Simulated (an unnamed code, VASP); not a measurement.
# Two plane-wave programs on HBr

File INCAR:

```
  ALGO = Normal
  EDIFF = 1E-6
  ENCUT = 500
  GGA_COMPAT = F
  ISIF = 2
  ISMEAR = 0
  LASPH = T
  LCHARG = T
  LELF = T
  LREAL = F
  LVHAR = T
  LWAVE = F
  NBANDS = 16
  NELM = 120
  PREC = Accurate
  SIGMA = 0.01
```

KPOINTS

```
k-points
0
Gamma
  4 4 4
```

The input POSCAR:

```
HBr
1.0
    3.0600000000     -2.7200000000      0.0000000000
    3.0600000000      2.7200000000      0.0000000000
    0.0000000000      0.0000000000      5.6140000000
H Br
2 2
Direct
    0.9266339869      0.0766339869      0.1790000000
    0.0750000000      0.9250000000      0.6790000000
    0.7500000000      0.2500000000      0.0000000000
    0.2500000000      0.7500000000      0.5000000000
```

Input for the unnamed code:

```yaml
crystal:
  lattice:
    - [3.06, -2.72, 0.0]
    - [3.06, 2.72, 0.0]
    - [0.0, 0.0, 5.614]
  atoms:
    - { symbol: H, position: [0.9266339869281046, 0.07663398692810455, 0.17899999999999996] }
    - { symbol: H, position: [0.07499999999999998, 0.925, 0.679] }
    - { symbol: Br, position: [0.75, 0.25000000000000006, 0.0] }
    - { symbol: Br, position: [0.25, 0.75, 0.5] }
basis:
  ecutwfc: 510.0
kpoints:
  mp_grid:
    grid: [4, 4, 4]
hamiltonian:
  xc: lda
scf:
  occupations:
    method: fixed
output:
  polarization:
    string_points: 8
```

Alike in both runs: task single point; functional LDA; k mesh 4 × 4 × 4; no spin polarisation.

|  | VASP | unnamed code |
| --- | --- | --- |
| version | VASP 6.6.1 | unnamed code |
| potentials or method | VASP PAW LDA potentials, release 64 (H, Br), cutoff 500 eV | plane waves, PAW |
| occupations | gaussian, width 0.01 eV | fixed |
| valence electrons in the cell | 16 | 16 |

The unnamed code gave:

| Property | Result |
| --- | --- |
| gap on the k mesh at the Fermi level (eV) | 4.35 |

**Question.** Which values does VASP return?

**Answer.** gap on the k mesh at the Fermi level (eV): 4.36.

LDA's correlation is that of Perdew and Zunger in VASP and of Perdew and Wang (1992) in the unnamed code.
